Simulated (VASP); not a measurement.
# Co (R-3m) in VASP: single point with PBE

Aim: the single point of Co with PBE.

All numbers are computed with VASP 6.6.1; they aren't measurements. Logs are shortened: lines on timing, memory, paths and dates and some standing lists are left out, and cuts for length are marked.

### Step 1. The cell of the first run

Symmetry: R-3m, No. 166, trigonal system. Conventional cell: a = 2.441 Å, b = 2.441 Å, c = 24.532 Å, α = 90.00°, β = 90.00°, γ = 120.00°. Within 3.0 Å of Co (site symmetry 3m) lie 10 Co at 2.25 to 2.44 Å. Co (site symmetry 3m) has 12 Co at 2.42 to 2.45 Å within 3.2 Å.

### Step 2. Single point, PBE

The input, INCAR:

```
PREC     = Accurate       # precision mode
ENCUT    = 520            # plane-wave cutoff, eV
EDIFF    = 1E-6           # SCF threshold, eV
ISMEAR   = 0              # smearing method
SIGMA    = 0.1            # smearing width, eV
LREAL    = F              # projectors in reciprocal space
LASPH    = T              # aspherical terms in the spheres
NELM     = 80             # most SCF steps
ALGO     = Fast           # electronic algorithm
ISIF     = 2              # what is computed and relaxed
LWAVE    = F              # write WAVECAR
LCHARG   = T              # write CHGCAR
GGA      = PE             # functional
LELF     = T              # ELF
LVHAR    = T            
NBANDS   = 26             # bands
```

The input, KPOINTS:

```
regular mesh
0
Gamma
  21 21 21
```

The input, POSCAR:

```
Co
1.0
    1.2203009378      0.7045410750      8.1773121418
   -1.2203009378      0.7045410750      8.1773121418
    0.0000000000     -1.4090821499      8.1773121418
Co
4
Direct
    0.0457652677      0.0457652677      0.0457652677
    0.9542347323      0.9542347323      0.9542347323
    0.2074524104      0.2074524104      0.2074524104
    0.7925475896      0.7925475896      0.7925475896
```

Potentials or basis: VASP PAW PBE potentials, release 64 (Co).

The run is started by

```
> cat potpaw_PBE.64/Co/POTCAR > POTCAR
> mpirun -np 1 vasp_std > vasp.out
```

OUTCAR:

```text
PREC = Accurate
   ENCUT = 520
   EDIFF = 1E-6
   ISMEAR = 0
   LREAL = F
   LASPH = T
   NELM = 80
   ISIF = 2
   GGA = PE

 ion  position               nearest neighbor table
   1  0.046  0.046  0.046-   2 2.25   4 2.42   4 2.42   4 2.42
   2  0.954  0.954  0.954-   1 2.25   3 2.42   3 2.42   3 2.42
   3  0.207  0.207  0.207-   2 2.42   2 2.42   2 2.42   4 2.45   4 2.45   4 2.45
   4  0.793  0.793  0.793-   1 2.42   1 2.42   1 2.42   3 2.45   3 2.45   3 2.45

  LATTYP: Found a trigonal (rhomboedric) cell.
 ALAT       =     8.2978278103
 COS(alpha) =     0.9567451262

  Lattice vectors:

 A1 = (   1.2203009378,   0.7045410750,   8.1773121418)
 A2 = (  -1.2203009378,   0.7045410750,   8.1773121418)
 A3 = (   0.0000000000,  -1.4090821499,   8.1773121418)

Analysis of symmetry for initial positions (statically):
=====================================================================
 Subroutine PRICEL returns:
 Original cell was already a primitive cell.

 Routine SETGRP: Setting up the symmetry group for a
 trigonal (rhombohedral) supercell.

 Subroutine GETGRP returns: Found 12 space group operations
 (whereof 12 operations were pure point group operations)
 out of a pool of 12 trial point group operations.

The static configuration has the point symmetry D_3d.

Analysis of symmetry for dynamics (positions and initial velocities):
=====================================================================
 Subroutine PRICEL returns:
 Original cell was already a primitive cell.

 Routine SETGRP: Setting up the symmetry group for a
 trigonal (rhombohedral) supercell.

 Subroutine GETGRP returns: Found 12 space group operations
 (whereof 12 operations were pure point group operations)
 out of a pool of 12 trial point group operations.

The dynamic configuration has the point symmetry D_3d.

 Subroutine INISYM returns: Found 12 space group operations
 (whereof 12 operations are pure point group operations),
 and found     1 'primitive' translations

----------------------------------------------------------------------------------------

                                     Primitive cell

  volume of cell :      42.1828

  direct lattice vectors                    reciprocal lattice vectors
[... 88 lines left out ...]
   LASPH  =      T    aspherical Exc in radial PAW
   ENCUT  =  520.0 eV  38.22 Ry    6.18 a.u.  15.43 15.43 15.43*2*pi/ulx,y,z
   NELM   =     80;   NELMIN=  2; NELMDL= -5     # of ELM steps
   EDIFF  = 0.1E-05   stopping-criterion for ELM
   LREAL  =      F    real-space projection
   EDIFFG = 0.1E-04   stopping-criterion for IOM
   NSW    =      0    number of steps for IOM
   IBRION =     -1    ionic relax: 0-MD 1-quasi-New 2-CG
   NFREE  =      0    steps in history (QN), initial steepest desc. (CG)
   ISIF   =      2    stress and relaxation
   ISYM   =      2    0-nonsym 1-usesym 2-fastsym
   POTIM  = 0.5000    time-step for ionic-motion
   TEBEG  =    0.0;   TEEND  =   0.0 temperature during run
   PSTRESS=    0.0 pullay stress
   NELECT =      36.0000    total number of electrons
   NUPDOWN=      -1.0000    fix difference up-down
   EMIN   =  10.00;   EMAX   =-10.00  energy-range for DOS
   EFERMI =   0.00;   METHOD = LEGACY
   ISMEAR =     0;   SIGMA  =   0.10  broadening in eV -4-tet -1-fermi 0-gaus
   EFERMI_NEDOS =   21; number of points for ismear=-14 and -15
   IALGO  =     68    algorithm
   IMIX   =      4    mixing-type and parameters
     AMIX     =   0.40;   BMIX     =  1.00
     AMIX_MAG =   1.60;   BMIX_MAG =  1.00
  volume/ion in A,a.u.               =      10.55        71.17
  Fermi-wavevector in a.u.,A,eV,Ry     =   1.552854  2.934469 32.808485  2.411356
  Thomas-Fermi vector in A             =   2.657169
   LORBIT       =      0    0 simple, 1 ext, 2 COOP (PROOUT), +10 PAW based schemes
   GGA     = PE    functional components
   LHFCALC =     F    Hartree Fock is set to
   AEXX    =    0.0000 exact exchange contribution
   IVDW    =     0    specifies the selected vdW correction
   LEPSILON=     F    determine dielectric tensor
   LRPA    =     F    only Hartree local field effects (RPA)
 non-spin polarized calculation
 RMM-DIIS sequential band-by-band and
 Gauss-broadening in eV      SIGMA  =   0.10
  energy-cutoff  :      520.00
  volume of cell :       42.18
 maximum number of plane-waves:      1161
 NGX is ok and might be reduce to    64
   NGX = 31   NGY = 31   NGZ = 31

 number of electron      35.9999994 magnetization

 Free energy of the ion-electron system (eV)
  ---------------------------------------------------
  ext. energy  EPLUGINS =         0.00000000
  ---------------------------------------------------
  free energy    TOTEN  =       -26.90618352 eV

  energy without entropy =      -26.84983057  energy(sigma->0) =      -26.87800705

 E-fermi :  10.5664     XC(G=0): -13.5670

 val. band max:       10.5660028817   @ k =  -0.1429  -0.3810   0.0952
 cond. band min:      10.5664824506   @ k =  -0.2857   0.0952   0.0952
 fundamental gap:      0.0004795689
 Fermi energy:        10.5663853052

 k-point     1 :       0.0000    0.0000    0.0000
  band No.  band energies     occupation
      1       1.5681      2.00000
      2       3.6718      2.00000
      3       3.9792      2.00000
      4       5.8759      2.00000
      5       7.4249      2.00000
      6       8.4223      2.00000
[... 685 lines left out ...]
     25      17.8874      0.00000
     26      19.8610      0.00000

 [... further k-points ...]

------------------------ aborting loop because EDIFF is reached ----------------------------------------

  FORCE on cell =-STRESS in cart. coord.  units (eV):
  Direction    XX          YY          ZZ          XY          YZ          ZX
  --------------------------------------------------------------------------------------
  -------------------------------------------------------------------------------------
  Total       -0.1581389     -0.1581389     -0.1988975      0.0000000     -0.0000000      0.0000000
  in kB       -6.0064011     -6.0064011     -7.5544855      0.0000000     -0.0000000      0.0000000
  external PRESSURE =      -6.5224292 kB  Pullay stress =       0.0000000 kB

 VOLUME and BASIS-vectors are now :
 -----------------------------------------------------------------------------
  energy-cutoff  :      520.00
  volume of cell :       42.18
      direct lattice vectors                 reciprocal lattice vectors
     1.220300938  0.704541075  8.177312142     0.409734996  0.236560610  0.040763191
    -1.220300938  0.704541075  8.177312142    -0.409734996  0.236560610  0.040763191
     0.000000000 -1.409082150  8.177312142     0.000000000 -0.473121221  0.040763191

 POSITION                                       TOTAL-FORCE (eV/Angst)
 -----------------------------------------------------------------------------------
      0.00000      0.00000      1.12271         0.000000     -0.000000     -0.007051
      0.00000      0.00000     23.40923         0.000000      0.000000      0.007051
      0.00000      0.00000      5.08921         0.000000     -0.000000     -0.001950
      0.00000      0.00000     19.44273         0.000000      0.000000      0.001950
 -----------------------------------------------------------------------------------
    total drift:                               -0.000000     -0.000000     -0.000000

  FREE ENERGIE OF THE ION-ELECTRON SYSTEM (eV)
  ---------------------------------------------------
  free  energy   TOTEN  =       -26.9061835214 eV

  energy  without entropy=      -26.8498305729  energy(sigma->0) =      -26.87800705
```

Run time: 86 min. Hardware: 1 thread of Intel Xeon 6975P-C (Granite Rapids), shared host; peak memory 1.2 GiB.

Results:

| Property | Result |
| --- | --- |
| Free energy | -26.9062 eV |
| Pressure | -0.7 GPa |
| Largest force | 0.007 eV/Å |
| Band gap on the k mesh | zero (bands 18 and 19 overlap by 1.21 eV) |

Forces on the atoms (eV/Å):
```
Co   0.000  0.000 -0.007
Co   0.000  0.000  0.007
Co   0.000  0.000 -0.002
Co   0.000  0.000  0.002
```

Levels at points of the mesh, in eV from the Fermi level:
| k point | band 15 | band 16 | band 17 | band 18 | band 19 | band 20 | band 21 | band 22 |
| --- | --- | --- | --- | --- | --- | --- | --- | --- |
| (0.00, 0.00, 0.00) | -1.56 | -0.79 | -0.79 | -0.66 | -0.66 | -0.32 | 0.04 | 0.04 |

Caveat: the run has no spin polarisation. Spin polarisation is off, so any magnetic state and its effect on volume and gap are missing.
